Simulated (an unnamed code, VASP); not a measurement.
## SrLi3 in VASP and in the unnamed code

INCAR

```
SYSTEM = SrLi3
  ALGO = Fast
  EDIFF = 1E-6
  EDIFFG = -0.01
  ENCUT = 600
  GGA = PE
  IBRION = 2
  ISIF = 3
  ISMEAR = 0
  LASPH = .TRUE.
  LCHARG = .FALSE.
  LREAL = .FALSE.
  LWAVE = .FALSE.
  NELM = 60
  NSW = 100
  PREC = Accurate
  SIGMA = 0.1
```

Contents of KPOINTS:

```
k-points
0
G
  10 10 10
  0 0 0
```

POSCAR

```
SrLi3
1.0
    4.9974988276      0.0000000000      0.0000000000
    0.0000000000      4.9974988276      0.0000000000
    0.0000000000      0.0000000000      4.9974988276
Li Sr
3 1
Direct
    0.0000000000      0.5000000000      0.5000000000
    0.5000000000      0.0000000000      0.5000000000
    0.5000000000      0.5000000000      0.0000000000
    0.0000000000      0.0000000000      0.0000000000
```

Input for the unnamed code:

```yaml
crystal:
  lattice:
    - [4.9974988276, 0.0, 0.0]
    - [0.0, 4.9974988276, 0.0]
    - [0.0, 0.0, 4.9974988276]
  atoms:
    - { symbol: Li, position: [0.0, 0.5, 0.5] }
    - { symbol: Li, position: [0.5, 0.0, 0.5] }
    - { symbol: Li, position: [0.5, 0.5, 0.0] }
    - { symbol: Sr, position: [0.0, 0.0, 0.0] }
basis:
  ecutwfc: 420
kpoints:
  mp_grid: { grid: [10, 10, 10] }
hamiltonian:
  xc: pbe
scf:
  occupations: { method: gaussian, width: 0.1 }
output:
  forces: true
  stress: true
  eigenvalues: true
relax:
  adjacent_minimum: "off"
  f_tol: 0.01
  max_steps: 80
  cell: { stress_tol: 0.05 }
```

Alike in both runs: task relaxation of cell and atoms; functional PBE; k mesh 10 × 10 × 10; occupations gaussian, width 0.1 eV; no spin polarisation.

|  | VASP | unnamed code |
| --- | --- | --- |
| version | VASP 6.6.1 | unnamed code |
| potentials or method | VASP PAW PBE potentials, release 64 (Li_sv, Sr_sv) | scalar-relativistic, plane waves, PAW |
| plane-wave cutoff (eV) | 600 | 420 |
| valence electrons in the cell | 19 | 19 |

The unnamed code gave:

- gap on the k mesh at the Fermi level, each at its own relaxed structure (eV): none
- relaxed volume (Å³/atom): 31.36
- relaxed length of the cell vector where the two differ most in proportion (Å): 5.006

Task: Which values does VASP return?

Result: gap on the k mesh at the Fermi level, each at its own relaxed structure (eV): none; relaxed volume (Å³/atom): 31.38; relaxed length of the cell vector where the two differ most in proportion (Å): 5.007.

A gap of «none» marks a metal or a gap that the smearing closes.

Noted on VASP's run: the cutoff is under 1.25 times that of the potentials, so the pressure is a little rough.

Wall times: PBE cell relaxation in the unnamed code, 22 s on one thread of Intel Xeon Platinum 8375C (Ice Lake). The hosts were shared with other jobs. The unnamed code was a development build.
